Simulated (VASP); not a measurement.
# SiO2 (P4_32_12) in VASP: a series of runs

SiO2 is run at these levels: LDA; tasks: single point.

All numbers are computed with VASP 6.6.1; they aren't measurements. Logs are shortened: lines on timing, memory, paths and dates and some standing lists are left out, and cuts for length are marked.

**1. The cell of the first run**

It takes space group P4_32_12 (No. 96, tetragonal). Conventional cell: a = 5.023 Å, b = 5.023 Å, c = 6.981 Å, α = 90.00°, β = 90.00°, γ = 90.00°. Within 2.1 Å of Si (site symmetry 2) lie 4 O at 1.61 Å. O (site symmetry 1) has 2 Si at 1.61 Å within 2.1 Å.

**2. Single point, LDA (equal strain along all axes, cell held: +1.5 %, then relaxed in part)**

Input file INCAR:

```
SYSTEM = SiO2
ALGO = Normal
EDIFF = 1E-6
ENCUT = 520
ISIF = 2
ISMEAR = 0
LASPH = .True.
LCHARG = .False.
LREAL = .False.
LWAVE = .False.
NBANDS = 44
NELM = 80
PREC = Accurate
SIGMA = 0.02
```

Input file KPOINTS:

```
k-points
0
Gamma
  6 6 4
  0 0 0
```

Input file POSCAR:

```
SiO2
1.0
    5.0225709136      0.0000000000      0.0000000000
    0.0000000000      5.0225709136      0.0000000000
    0.0000000000      0.0000000000      6.9814752993
Si O
4 8
Direct
    0.2039021899      0.2039021899      0.0000000000
    0.2960978101      0.7039021899      0.7500000000
    0.7039021899      0.2960978101      0.2500000000
    0.7960978101      0.7960978101      0.5000000000
    0.5966851097      0.7405697077      0.6756300112
    0.4033148903      0.2594302923      0.1756300112
    0.7405697077      0.5966851097      0.3243699888
    0.2405697077      0.9033148903      0.9256300112
    0.2594302923      0.4033148903      0.8243699888
    0.0966851097      0.7594302923      0.5743699888
    0.9033148903      0.2405697077      0.0743699888
    0.7594302923      0.0966851097      0.4256300112
```

Potentials or basis: VASP PAW LDA potentials, release 64 (Si, O).

The run is started by

```
> cat potpaw_LDA.64/Si/POTCAR potpaw_LDA.64/O/POTCAR > POTCAR
> mpirun -np 1 vasp_std > vasp.out
```

OUTCAR:

```text
SYSTEM = SiO2
   EDIFF = 1E-6
   ENCUT = 520
   ISIF = 2
   ISMEAR = 0
   LASPH = .True.
   LREAL = .False.
   NELM = 80
   PREC = Accurate

 ion  position               nearest neighbor table
   1  0.204  0.204  0.000-   8 1.61  11 1.61   9 1.61   6 1.61   2 3.09   3 3.09   2 3.09   3 3.09

   2  0.296  0.704  0.750-   5 1.61   9 1.61   8 1.61  10 1.61   1 3.09   4 3.09   1 3.09   4 3.09

   3  0.704  0.296  0.250-   6 1.61   7 1.61  11 1.61  12 1.61   1 3.09   4 3.09   4 3.09   1 3.09

   4  0.796  0.796  0.500-  10 1.61  12 1.61   5 1.61   7 1.61   2 3.09   3 3.09   3 3.09   2 3.09

   5  0.597  0.741  0.676-   2 1.61   4 1.61
   6  0.403  0.259  0.176-   3 1.61   1 1.61
   7  0.741  0.597  0.324-   3 1.61   4 1.61
   8  0.241  0.903  0.926-   1 1.61   2 1.61
   9  0.259  0.403  0.824-   2 1.61   1 1.61
  10  0.097  0.759  0.574-   4 1.61   2 1.61
  11  0.903  0.241  0.074-   1 1.61   3 1.61
  12  0.759  0.097  0.426-   4 1.61   3 1.61

  LATTYP: Found a simple tetragonal cell.
 ALAT       =     5.0225709136
 C/A-ratio  =     1.3900202544

  Lattice vectors:

 A1 = (   5.0225709136,   0.0000000000,   0.0000000000)
 A2 = (   0.0000000000,   5.0225709136,   0.0000000000)
 A3 = (   0.0000000000,   0.0000000000,   6.9814752993)

Analysis of symmetry for initial positions (statically):
=====================================================================
 Subroutine PRICEL returns:
 Original cell was already a primitive cell.

 Routine SETGRP: Setting up the symmetry group for a
 simple tetragonal supercell.

 Subroutine GETGRP returns: Found  8 space group operations
 (whereof  2 operations were pure point group operations)
 out of a pool of 16 trial point group operations.

The static configuration has the point symmetry C_2 .
 The point group associated with its full space group is D_4 .

Analysis of symmetry for dynamics (positions and initial velocities):
=====================================================================
 Subroutine PRICEL returns:
 Original cell was already a primitive cell.

 Routine SETGRP: Setting up the symmetry group for a
 simple tetragonal supercell.

 Subroutine GETGRP returns: Found  8 space group operations
 (whereof  2 operations were pure point group operations)
 out of a pool of 16 trial point group operations.

The dynamic configuration has the point symmetry C_2 .
 The point group associated with its full space group is D_4 .

 Subroutine INISYM returns: Found  8 space group operations
 (whereof  2 operations are pure point group operations),
 and found     1 'primitive' translations

----------------------------------------------------------------------------------------

                                     Primitive cell

  volume of cell :     176.1162

  direct lattice vectors                    reciprocal lattice vectors
     5.022570914  0.000000000  0.000000000     0.199101221  0.000000000  0.000000000
     0.000000000  5.022570914  0.000000000     0.000000000  0.199101221  0.000000000
     0.000000000  0.000000000  6.981475299     0.000000000  0.000000000  0.143236201

  length of vectors
     5.022570914  5.022570914  6.981475299     0.199101221  0.199101221  0.143236201

  position of ions in fractional coordinates (direct lattice)
     0.203902190  0.203902190  0.000000000
     0.296097810  0.703902190  0.750000000
     0.703902190  0.296097810  0.250000000
     0.796097810  0.796097810  0.500000000
     0.596685110  0.740569708  0.675630011
     0.403314890  0.259430292  0.175630011
     0.740569708  0.596685110  0.324369989
     0.240569708  0.903314890  0.925630011
     0.259430292  0.403314890  0.824369989
     0.096685110  0.759430292  0.574369989
     0.903314890  0.240569708  0.074369989
     0.759430292  0.096685110  0.425630011

  ion indices of the primitive-cell ions
   primitive index   ion index
                 1           1
                 2           2
                 3           3
                 4           4
                 5           5
                 6           6
                 7           7
                 8           8
                 9           9
                10          10
                11          11
                12          12

----------------------------------------------------------------------------------------

 KPOINTS: k-points

Automatic generation of k-mesh.
 Grid dimensions read from file:
 generate k-points for:    6    6    4

 Generating k-lattice:

  Cartesian coordinates                     Fractional coordinates (reciprocal lattice)
     0.033183537  0.000000000  0.000000000     0.166666667  0.000000000  0.000000000
     0.000000000  0.033183537  0.000000000     0.000000000  0.166666667  0.000000000
     0.000000000  0.000000000  0.035809050     0.000000000  0.000000000  0.250000000

  Length of vectors
     0.033183537  0.033183537  0.035809050

  Shift w.r.t. Gamma in fractional coordinates (k-lattice)
     0.000000000  0.000000000  0.000000000

 Subroutine IBZKPT returns following result:
 ===========================================

 Found     30 irreducible k-points:

 Following reciprocal coordinates:
            Coordinates               Weight
  0.000000  0.000000  0.000000      1.000000
  0.166667  0.000000  0.000000      4.000000
  0.333333  0.000000  0.000000      4.000000
  0.500000  0.000000  0.000000      2.000000
  0.166667  0.166667  0.000000      4.000000
  0.333333  0.166667  0.000000      8.000000
[... 16 lines left out ...]
  0.333333  0.000000  0.500000      4.000000
  0.500000  0.000000  0.500000      2.000000
 [... further k-points ...]
   k-points           NKPTS =     30   k-points in BZ     NKDIM =     30   number of bands    NBANDS=     44
   number of dos      NEDOS =    301   number of ions     NIONS =     12
   total plane-waves  NPLWV =  86400
   dimension x,y,z NGX =    40 NGY =   40 NGZ =   54
   dimension x,y,z NGXF=    80 NGYF=   80 NGZF=  108
   ions per type =               4   8
   NGX,Y,Z   is equivalent  to a cutoff of  13.24, 13.24, 12.86 a.u.
   NGXF,Y,Z  is equivalent  to a cutoff of  26.48, 26.48, 25.72 a.u.
 SYSTEM =  SiO2
   PREC   = accura    normal or accurate (medium, high low for compatibility)
   ISTART =      0    job   : 0-new  1-cont  2-samecut
   ICHARG =      2    charge: 1-file 2-atom 10-const
   ISPIN  =      1    spin polarized calculation?
   LNONCOLLINEAR =      F non collinear calculations
   LSORBIT =      F    spin-orbit coupling
   LASPH  =      T    aspherical Exc in radial PAW
   ENCUT  =  520.0 eV  38.22 Ry    6.18 a.u.   9.34  9.34 12.98*2*pi/ulx,y,z
   NELM   =     80;   NELMIN=  2; NELMDL= -5     # of ELM steps
   EDIFF  = 0.1E-05   stopping-criterion for ELM
   LREAL  =      F    real-space projection
   EDIFFG = 0.1E-04   stopping-criterion for IOM
   NSW    =      0    number of steps for IOM
   IBRION =     -1    ionic relax: 0-MD 1-quasi-New 2-CG
   NFREE  =      0    steps in history (QN), initial steepest desc. (CG)
   ISIF   =      2    stress and relaxation
   ISYM   =      2    0-nonsym 1-usesym 2-fastsym
   POTIM  = 0.5000    time-step for ionic-motion
   TEBEG  =    0.0;   TEEND  =   0.0 temperature during run
   PSTRESS=    0.0 pullay stress
   NELECT =      64.0000    total number of electrons
   NUPDOWN=      -1.0000    fix difference up-down
   EMIN   =  10.00;   EMAX   =-10.00  energy-range for DOS
   EFERMI =   0.00;   METHOD = LEGACY
   ISMEAR =     0;   SIGMA  =   0.02  broadening in eV -4-tet -1-fermi 0-gaus
   EFERMI_NEDOS =   21; number of points for ismear=-14 and -15
   IALGO  =     38    algorithm
   IMIX   =      4    mixing-type and parameters
     AMIX     =   0.40;   BMIX     =  1.00
     AMIX_MAG =   1.60;   BMIX_MAG =  1.00
  volume/ion in A,a.u.               =      14.68        99.04
  Fermi-wavevector in a.u.,A,eV,Ry     =   1.168248  2.207669 18.569277  1.364803
  Thomas-Fermi vector in A             =   2.304737
   LORBIT       =      0    0 simple, 1 ext, 2 COOP (PROOUT), +10 PAW based schemes
   GGA     = CA    functional components
   LHFCALC =     F    Hartree Fock is set to
   AEXX    =    0.0000 exact exchange contribution
   IVDW    =     0    specifies the selected vdW correction
   LEPSILON=     F    determine dielectric tensor
   LRPA    =     F    only Hartree local field effects (RPA)
 non-spin polarized calculation
 Gauss-broadening in eV      SIGMA  =   0.02
  energy-cutoff  :      520.00
  volume of cell :      176.12
 maximum number of plane-waves:      4773
 NGX is ok and might be reduce to    40

 number of electron      64.0000022 magnetization

 Free energy of the ion-electron system (eV)
  ---------------------------------------------------
  ext. energy  EPLUGINS =         0.00000000
  ---------------------------------------------------
  free energy    TOTEN  =      -103.74672747 eV

  energy without entropy =     -103.74672747  energy(sigma->0) =     -103.74672747

 E-fermi :  -0.1844     XC(G=0):  -8.8417

 val. band max:       -0.2755620754   @ k =   0.0000   0.0000   0.0000
 cond. band min:       5.1930999426   @ k =   0.0000   0.0000   0.0000
 fundamental gap:      5.4686620180
 Fermi energy:        -0.1843949653

 k-point     1 :       0.0000    0.0000    0.0000
  band No.  band energies     occupation
      1     -19.5308      2.00000
      2     -18.6030      2.00000
      3     -18.6030      2.00000
      4     -17.3739      2.00000
      5     -17.3544      2.00000
      6     -17.3491      2.00000
[... 36 lines left out ...]
     43      10.7596      0.00000
     44      10.8073      0.00000
[... 1040 lines left out ...]
      4     -18.0566      2.00000
      5     -17.3787      2.00000
      6     -17.3787      2.00000
[... 36 lines left out ...]
     43      10.9394      0.00000
     44      10.9402      0.00000

 [... further k-points ...]

------------------------ aborting loop because EDIFF is reached ----------------------------------------

  FORCE on cell =-STRESS in cart. coord.  units (eV):
  Direction    XX          YY          ZZ          XY          YZ          ZX
  --------------------------------------------------------------------------------------
  -------------------------------------------------------------------------------------
  Total       -0.0298652     -0.0298652      0.2021299      0.0000000      0.0000000      0.0000000
  in kB       -0.2716923     -0.2716923      1.8388311      0.0000000      0.0000000      0.0000000
  external PRESSURE =       0.4318155 kB  Pullay stress =       0.0000000 kB

 VOLUME and BASIS-vectors are now :
 -----------------------------------------------------------------------------
  energy-cutoff  :      520.00
  volume of cell :      176.12
      direct lattice vectors                 reciprocal lattice vectors
     5.022570914  0.000000000  0.000000000     0.199101221  0.000000000  0.000000000
     0.000000000  5.022570914  0.000000000     0.000000000  0.199101221  0.000000000
     0.000000000  0.000000000  6.981475299     0.000000000  0.000000000  0.143236201

 POSITION                                       TOTAL-FORCE (eV/Angst)
 -----------------------------------------------------------------------------------
      1.02411      1.02411      0.00000        -0.014705     -0.014705      0.000000
      1.48717      3.53540      5.23611         0.014705     -0.014705      0.000000
      3.53540      1.48717      1.74537        -0.014705      0.014705      0.000000
      3.99846      3.99846      3.49074         0.014705      0.014705      0.000000
      2.99689      3.71956      4.71689         0.020672     -0.002926      0.008820
      2.02568      1.30301      1.22616        -0.020672      0.002926      0.008820
      3.71956      2.99689      2.26458        -0.002926      0.020672     -0.008820
      1.20828      4.53696      6.46226        -0.002926     -0.020672      0.008820
      1.30301      2.02568      5.75532         0.002926     -0.020672     -0.008820
      0.48561      3.81429      4.00995         0.020672      0.002926     -0.008820
      4.53696      1.20828      0.51921        -0.020672     -0.002926     -0.008820
      3.81429      0.48561      2.97153         0.002926      0.020672      0.008820
 -----------------------------------------------------------------------------------
    total drift:                                0.000000     -0.000000      0.000000

  FREE ENERGIE OF THE ION-ELECTRON SYSTEM (eV)
  ---------------------------------------------------
  free  energy   TOTEN  =      -103.7467274683 eV

  energy  without entropy=     -103.7467274683  energy(sigma->0) =     -103.74672747
```

Run time: 2.6 min. Hardware: 1 thread of Intel Xeon Platinum 8488C (Sapphire Rapids), shared host; peak memory 0.31 GiB.

What came out:

- Free energy: -103.7467 eV
- Pressure: 0.0 GPa
- Largest force: 0.023 eV/Å
- Band gap on the k mesh: 5.47 eV

Forces in eV/Å, atoms in the order of the input:
```
Si  -0.015 -0.015  0.000
Si   0.015 -0.015  0.000
Si  -0.015  0.015  0.000
Si   0.015  0.015  0.000
O    0.021 -0.003  0.009
O   -0.021  0.003  0.009
O   -0.003  0.021 -0.009
O   -0.003 -0.021  0.009
O    0.003 -0.021 -0.009
O    0.021  0.003 -0.009
O   -0.021 -0.003 -0.009
O    0.003  0.021  0.009
```

Caveat: the cell differs from its parent crystal (equal strain along all axes, cell held: +1.5 %, then relaxed in part). A k mesh can miss the band edges.

**3. Single point, LDA**

Input file INCAR:

```
PREC     = Accurate       # precision mode
ENCUT    = 520            # plane-wave cutoff, eV
EDIFF    = 1E-6           # SCF threshold, eV
ISMEAR   = 0              # smearing method
SIGMA    = 0.02           # smearing width, eV
LREAL    = F              # projectors in reciprocal space
LASPH    = T              # aspherical terms in the spheres
NELM     = 60             # most SCF steps
ALGO     = Normal         # electronic algorithm
ISIF     = 2              # what is computed and relaxed
LWAVE    = F              # write WAVECAR
LCHARG   = T              # write CHGCAR
GGA      = CA             # functional
LELF     = T              # ELF
LVHAR    = T            
NBANDS   = 44             # bands
```

Input file KPOINTS:

```
Automatic mesh
0
Gamma
  6 6 4
```

POSCAR is that of step 2.

Potentials or basis: VASP PAW LDA potentials, release 64 (Si, O).

The run is started by

```
> cat potpaw_LDA.64/Si/POTCAR potpaw_LDA.64/O/POTCAR > POTCAR
> mpirun -np 1 vasp_std > vasp.out
```

Run time: 2.5 min. Hardware: 1 thread of Intel Xeon Platinum 8488C (Sapphire Rapids), shared host; peak memory 0.31 GiB.

It converged, with:

```yaml
Free_energy: -103.7467 eV
Pressure: 0.0 GPa
Largest_force: 0.023 eV/Å
Band_gap_on_the_k_mesh: 5.47 eV
```

Forces on the atoms (eV/Å):
```
Si  -0.015 -0.015  0.000
Si   0.015 -0.015  0.000
Si  -0.015  0.015  0.000
Si   0.015  0.015  0.000
O    0.021 -0.003  0.009
O   -0.021  0.003  0.009
O   -0.003  0.021 -0.009
O   -0.003 -0.021  0.009
O    0.003 -0.021 -0.009
O    0.021  0.003 -0.009
O   -0.021 -0.003 -0.009
O    0.003  0.021  0.009
```

Stress tensor (GPa, compression positive):
```
-0.03  0.00  0.00
 0.00 -0.03  0.00
 0.00  0.00  0.18
```

Levels at points of the mesh, in eV from the valence-band top:
```tsv
k point	band 28	band 29	band 30	band 31	band 32	band 33	band 34	band 35	band 36	band 37
(0.00, 0.00, 0.00)	-1.18	-0.70	-0.25	-0.25	0.00	5.47	8.55	8.55	8.91	8.91
(0.50, 0.00, 0.00)	-1.05	-0.67	-0.67	-0.47	-0.47	7.47	7.47	8.96	8.96	9.42
(0.50, 0.50, 0.00)	-1.38	-0.62	-0.62	-0.57	-0.57	8.43	8.43	8.59	8.59	9.59
(0.00, 0.00, 0.50)	-0.77	-0.52	-0.52	-0.42	-0.42	6.68	6.68	9.22	9.22	9.29
(0.50, 0.00, 0.50)	-1.02	-0.96	-0.96	-0.16	-0.16	7.86	7.86	8.54	8.54	8.89
(0.50, 0.50, 0.50)	-1.39	-0.67	-0.67	-0.67	-0.67	8.94	8.94	8.94	8.94	9.52
```

A k mesh can miss the band edges.
